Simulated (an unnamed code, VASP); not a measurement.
One calculation of MgO, two programs

File INCAR:

```
SYSTEM = MgO
  PREC = Accurate
  ENCUT = 600
  EDIFF = 1E-6
  ISMEAR = 0
  SIGMA = 0.1
  LREAL = .False.
  LASPH = .True.
  NELM = 120
  ALGO = Normal
  ISIF = 2
  LWAVE = .False.
  LCHARG = .False.
  GGA = PE
  NBANDS = 11
  GGA_COMPAT = .False.
```

File KPOINTS:

```
regular mesh
0
Gamma
  6 6 6
  0 0 0
```

File POSCAR:

```
MgO
1.0
    0.0000000000      2.4540975149      2.4540975149
    2.4540975149      0.0000000000      2.4540975149
    2.4540975149      2.4540975149      0.0000000000
Mg O
1 1
Direct
    0.0000000000      0.0000000000      0.0000000000
    0.5000000000      0.5000000000      0.5000000000
```

Input for the unnamed code:

```yaml
crystal:
  lattice:
    - [0.0, 2.4540975149, 2.4540975149]
    - [2.4540975149, 0.0, 2.4540975149]
    - [2.4540975149, 2.4540975149, 0.0]
  atoms:
    - { symbol: Mg, position: [0.0, 0.0, 0.0] }
    - { symbol: O, position: [0.5, 0.5, 0.5] }
basis:
  ecutwfc: 420
kpoints:
  mp_grid: { grid: [6, 6, 6] }
hamiltonian:
  xc: pbe
scf:
  occupations: { method: gaussian, width: 0.1 }
output:
  forces: true
  stress: true
  eigenvalues: true
```

Alike in both runs: task single point; functional PBE; k mesh 6 × 6 × 6; occupations gaussian, width 0.1 eV; no spin polarisation.

|  | VASP | unnamed code |
| --- | --- | --- |
| version | VASP 6.6.1 | unnamed code |
| potentials or method | VASP PAW PBE potentials, release 64 (Mg, O) | scalar-relativistic, plane waves, PAW |
| plane-wave cutoff (eV) | 600 | 420 |
| valence electrons in the cell | 8 | 16 |

VASP gave:

```
gap on the k mesh at the Fermi level (eV) : 1.40
least direct gap on the mesh (eV)         : 1.40
pressure (GPa)                            : -27.2
```

**Question.** What did the unnamed code give for the same quantities?

**Answer.** gap on the k mesh at the Fermi level (eV): 1.42; least direct gap on the mesh (eV): 1.42; pressure (GPa): -26.7.

With one functional, cell and mesh, what is left measures potentials, basis and numerics. VASP's potentials hold 8 valence electrons a cell and the unnamed code's 16, so a difference there can come from the potentials and not from the codes.
